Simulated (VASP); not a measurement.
Set up this calculation in VASP 6.6.1, as the native input.

| Property | Result |
| --- | --- |
| Task | single point |
| Functional | PBE |
| Potentials or basis | VASP PAW PBE potentials, release 64 (Ti_sv, Si) |
| Cutoff | 520 eV |
| k mesh | 2 × 2 × 2 |
| Occupations | methfessel-paxton, width 0.1 eV |
| Spin | no spin polarisation |
| Dipole correction | no |
| Further INCAR settings | LREAL = Auto; ALGO = Normal; EDIFF = 1e-07; NBANDS = 190 |

The structure of TiSi2 lies in POSCAR:

```
TiSi2
1.0
    4.8081252047      8.2721766655      0.0000000000
    4.8081252047     -8.2721766655      0.0000000000
   -4.8081252047      0.0000000000     -8.5559772641
Ti Si
16 32
Direct
    0.2500000000      0.2500000000      0.0000000000
    0.3750000000      0.1250000000      0.2500000000
    0.2500000000      0.2500000000      0.5000000000
    0.3750000000      0.1250000000      0.7500000000
    0.2500000000      0.7500000000      0.0000000000
    0.3750000000      0.6250000000      0.2500000000
    0.2500000000      0.7500000000      0.5000000000
    0.3750000000      0.6250000000      0.7500000000
    0.7500000000      0.2500000000      0.0000000000
    0.8750000000      0.1250000000      0.2500000000
    0.7500000000      0.2500000000      0.5000000000
    0.8750000000      0.1250000000      0.7500000000
    0.7500000000      0.7500000000      0.0000000000
    0.8750000000      0.6250000000      0.2500000000
    0.7500000000      0.7500000000      0.5000000000
    0.8750000000      0.6250000000      0.7500000000
    0.4183743437      0.0816256563      0.0000000000
    0.0816256563      0.4183743437      0.0000000000
    0.0433743437      0.4566256563      0.2500000000
    0.2066256563      0.2933743437      0.2500000000
    0.4183743437      0.0816256563      0.5000000000
    0.0816256563      0.4183743437      0.5000000000
    0.0433743437      0.4566256563      0.7500000000
    0.2066256563      0.2933743437      0.7500000000
    0.4183743437      0.5816256563      0.0000000000
    0.0816256563      0.9183743437      0.0000000000
    0.0433743437      0.9566256563      0.2500000000
    0.2066256563      0.7933743437      0.2500000000
    0.4183743437      0.5816256563      0.5000000000
    0.0816256563      0.9183743437      0.5000000000
    0.0433743437      0.9566256563      0.7500000000
    0.2066256563      0.7933743437      0.7500000000
    0.9183743437      0.0816256563      0.0000000000
    0.5816256563      0.4183743437      0.0000000000
    0.5433743437      0.4566256563      0.2500000000
    0.7066256563      0.2933743437      0.2500000000
    0.9183743437      0.0816256563      0.5000000000
    0.5816256563      0.4183743437      0.5000000000
    0.5433743437      0.4566256563      0.7500000000
    0.7066256563      0.2933743437      0.7500000000
    0.9183743437      0.5816256563      0.0000000000
    0.5816256563      0.9183743437      0.0000000000
    0.5433743437      0.9566256563      0.2500000000
    0.7066256563      0.7933743437      0.2500000000
    0.9183743437      0.5816256563      0.5000000000
    0.5816256563      0.9183743437      0.5000000000
    0.5433743437      0.9566256563      0.7500000000
    0.7066256563      0.7933743437      0.7500000000
```

The input as run:

INCAR

```
SYSTEM = TiSi2
  PREC = Accurate
  ENCUT = 520
  EDIFF = 1E-7
  ISMEAR = 1
  SIGMA = 0.1
  LREAL = Auto
  LASPH = .TRUE.
  NELM = 80
  ALGO = Normal
  ISIF = 2
  LWAVE = .FALSE.
  LCHARG = .FALSE.
  GGA = PE
  NBANDS = 190
  LUSENCCL = .FALSE.
```

KPOINTS

```
regular mesh
0
G
  2 2 2
  0 0 0
```

Potentials or basis: VASP PAW PBE potentials, release 64 (Ti_sv, Si).

Launch:

```bash
$ cat potpaw_PBE.64/Ti_sv/POTCAR potpaw_PBE.64/Si/POTCAR > POTCAR
$ mpirun -np 1 vasp_std > vasp.out
```

It gave:

```
Pressure               : -0.2 GPa
Largest force          : 0.049 eV/Å
Band gap on the k mesh : zero (bands 160 and 161 overlap by 0.21 eV)
```

Caveat: the k points lie up to 0.42 Å⁻¹ apart.

Run time: 3.2 min on 1 × NVIDIA H100 80GB with 1 thread of AMD EPYC 7R13 Processor (Zen 3), on a shared host, peak memory 1.9 GiB.
